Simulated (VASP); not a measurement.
CuSi16 (a cell with a defect), 17 atoms in the cell. The cell holds a defect, 17 atoms: a = 7.679 Å, b = 7.679 Å, c = 7.679 Å, α = 60.00°, β = 60.00°, γ = 60.00°. 

```yaml
Program: VASP 6.6.1
Task: single point
Functional: PBE
Dispersion: D3(BJ)
Potentials_or_basis: VASP PAW PBE potentials, release 64 (Si, Cu)
Cutoff: 520 eV
k_mesh: 2 × 2 × 2
Occupations: gaussian, width 0.05 eV
Spin: no spin polarisation
Dipole_correction: no
Charge: 1
Further_INCAR_settings: LREAL = Auto; ALGO = Normal; EDIFF = 1e-07; NBANDS = 52; NELECT = 74.0
```

Potentials or basis: VASP PAW PBE potentials, release 64 (Si, Cu).

Command:

```bash
$ cat potpaw_PBE.64/Si/POTCAR potpaw_PBE.64/Cu/POTCAR > POTCAR
$ mpirun -np 1 vasp_std > vasp.out
```

Hardware: 1 thread of Intel Xeon 8259CL (shared host).

Task: Estimate the wall time of this run.

Result: It took 7.4 min on 1 thread of Intel Xeon 8259CL (shared host), peak memory 0.49 GiB. Counts: scf iterations 23, k points 8.
